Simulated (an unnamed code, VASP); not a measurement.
## One calculation of Rh, two programs

```xyz
1
Lattice="0.0000 1.8671 1.8671 1.8671 0.0000 1.8671 1.8671 1.8671 0.0000" Properties=species:S:1:pos:R:3 pbc="T T T"
Rh    0.0000    0.0000    0.0000
```

Change from the starting cell: strain -0.025 along x and y, -0.025 along z, atoms carried along.

Alike in both runs: task single point; functional PBE; k mesh 26 × 26 × 26; occupations gaussian, width 0.15 eV; no spin polarisation.

```csv
,VASP,unnamed code
version,VASP 6.6.1,unnamed code
potentials or method,"VASP PAW PBE potentials, release 64 (Rh_pv)","scalar-relativistic, plane waves, PAW"
plane-wave cutoff (eV),520,420
valence electrons in the cell,15,17
```

```csv
,VASP,unnamed code,unnamed code less VASP
gap on the k mesh at the Fermi level (eV),none,none,-
pressure (GPa),23.9,23.9,-0.05
```

A gap of «none» marks a metal or a gap that the smearing closes. VASP's potentials hold 15 valence electrons a cell and the unnamed code's 17, so a difference there can come from the potentials and not from the codes.

Time and hardware:

|  | VASP | unnamed code |
| --- | --- | --- |
| wall time | not given | 3.6 s |
| run on | 1 core | 2 threads |
| processor | Intel Xeon 8259CL | Intel Xeon at 2.7 GHz |
| launch command | `mpirun -np 1 vasp_std > vasp.out` | `dft run input.yaml --threads 2 --pin off --max-ram 5120MiB --backend cpu --events-out ev --progress --plain --runs-dir out` |

Each time is that of a single run on a host shared with other jobs, which can slow it. A time includes anything else that the run computed. The unnamed code was a development build. These times show the scale of the cost.
